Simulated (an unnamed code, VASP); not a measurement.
# Two plane-wave programs on In3Se

```
In Se
1.0
     4.54783    0.00000    0.00000
    -2.27391    3.93853    0.00000
     0.00000    0.00000    8.24003
In Se
3 1
Cartesian
  0.0000 0.0000 2.5163
  0.0000 0.0000 5.7237
  2.2739 1.3128 4.1200
  0.0000 0.0000 0.0000
```

Alike in both runs: task relaxation of cell and atoms; functional PBE; k mesh 12 × 12 × 6; occupations gaussian, width 0.1 eV; no spin polarisation.

```csv
,VASP,unnamed code
version,VASP 6.6.1,unnamed code
potentials or method,"VASP PAW PBE potentials, release 64 (In_d, Se)","scalar-relativistic, plane waves, PAW"
plane-wave cutoff (eV),600,420
valence electrons in the cell,45,55
```

```csv
,VASP,unnamed code,unnamed code less VASP
"gap on the k mesh at the Fermi level, each at its own relaxed structure (eV)",none,none,-
relaxed volume (Å³/atom),35.15,35.23,+0.076
relaxed length of the cell vector where the two differ most in proportion (Å),4.264,4.269,+0.0052
```

A gap of «none» marks a metal or a gap that the smearing closes. VASP's potentials hold 45 valence electrons a cell and the unnamed code's 55, so a difference there can come from the potentials and not from the codes.

Run times:

- unnamed code: 6.7 min of wall time on 1 thread of an AMD EPYC 7R43 (Zen 3), started by `dft run input.yaml --threads 1 --pin off --max-ram 2560MiB --backend cpu --events-out ev --progress --plain --runs-dir out`.

Each time is that of a single run on a host shared with other jobs, which can slow it. The unnamed code's time covers its whole relaxation, of 8 steps. The unnamed code was a development build. These times show the scale of the cost.
